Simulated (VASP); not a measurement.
Set up this calculation in VASP 6.6.1, as the native input.

```yaml
Task: single point
Functional: r2SCAN
Potentials_or_basis: VASP PAW PBE potentials, release 64 (Al, N, Ga_d)
Cutoff: 520 eV
k_mesh: 12 × 12 × 12
Occupations: gaussian, width 0.01 eV
Spin: no spin polarisation
Dipole_correction: no
Further_INCAR_settings: ALGO = Normal; EDIFF = 1e-07; NBANDS = 26
```

Al2GaN3:

```
CELL_PARAMETERS angstrom
-1.44994 1.44994 6.16081
1.44994 -1.44994 6.16081
1.44994 1.44994 -6.16081
ATOMIC_POSITIONS crystal
Al 0.83233 0.83233 0.00000
Al 0.16767 0.16767 0.00000
N 0.66935 0.66935 0.00000
N 0.00000 0.00000 0.00000
N 0.33065 0.33065 0.00000
Ga 0.50000 0.50000 0.00000
```

The input as run:

POSCAR

```
Al2GaN3
1.0
   -1.4499374083      1.4499374083      6.1608076759
    1.4499374083     -1.4499374083      6.1608076759
    1.4499374083      1.4499374083     -6.1608076759
Al N Ga
2 3 1
Direct
    0.8323320106      0.8323320106      0.0000000000
    0.1676679894      0.1676679894      0.0000000000
    0.6693537554      0.6693537554      0.0000000000
    0.0000000000      0.0000000000      0.0000000000
    0.3306462446      0.3306462446      0.0000000000
    0.5000000000      0.5000000000      0.0000000000
```

INCAR.step1

```
SYSTEM = Al2GaN3
ALGO = Normal ; EDIFF = 1E-4
ENCUT = 520 ; GGA = PE
ISMEAR = 0 ; LASPH = .TRUE.
LCHARG = .FALSE. ; LREAL = .FALSE.
LWAVE = .TRUE. ; NBANDS = 26
NELM = 100 ; PREC = Accurate
SIGMA = 0.01
```

INCAR.step2

```
SYSTEM = Al2GaN3
ALGO = Normal ; EDIFF = 1E-7
ENCUT = 520 ; ISIF = 2
ISMEAR = 0 ; ISTART = 1
LASPH = .TRUE. ; LCHARG = .TRUE.
LELF = .TRUE. ; LMIXTAU = .TRUE.
LREAL = .FALSE. ; LVHAR = .TRUE.
LWAVE = .FALSE. ; METAGGA = R2SCAN
NBANDS = 26 ; NELM = 100
PREC = Accurate ; SIGMA = 0.01
```

KPOINTS

```
k-points
0
G
  12 12 12
  0 0 0
```

Potentials or basis: VASP PAW PBE potentials, release 64 (Al, N, Ga_d).

Launch:

```console
$ cat potpaw_PBE.64/Al/POTCAR potpaw_PBE.64/N/POTCAR potpaw_PBE.64/Ga_d/POTCAR > POTCAR
$ cp INCAR.step1 INCAR
$ mpirun -np 1 vasp_std > vasp.out
$ cp INCAR.step2 INCAR
$ mpirun -np 1 vasp_std > vasp.out
```

Results of the run:

* Pressure: 0.1 GPa
* Largest force: 0.040 eV/Å
* Band gap on the k mesh: 3.26 eV (least direct gap 4.22 eV)

Caveat: the PAW data sets were made with another functional, which shifts forces and pressure a little.

Wall time 33 min on 1 thread of Intel(R) Xeon(R) Platinum 8259CL CPU @ 2.50GHz (Skylake/Cascade Lake), on a shared host, peak memory 0.49 GiB.
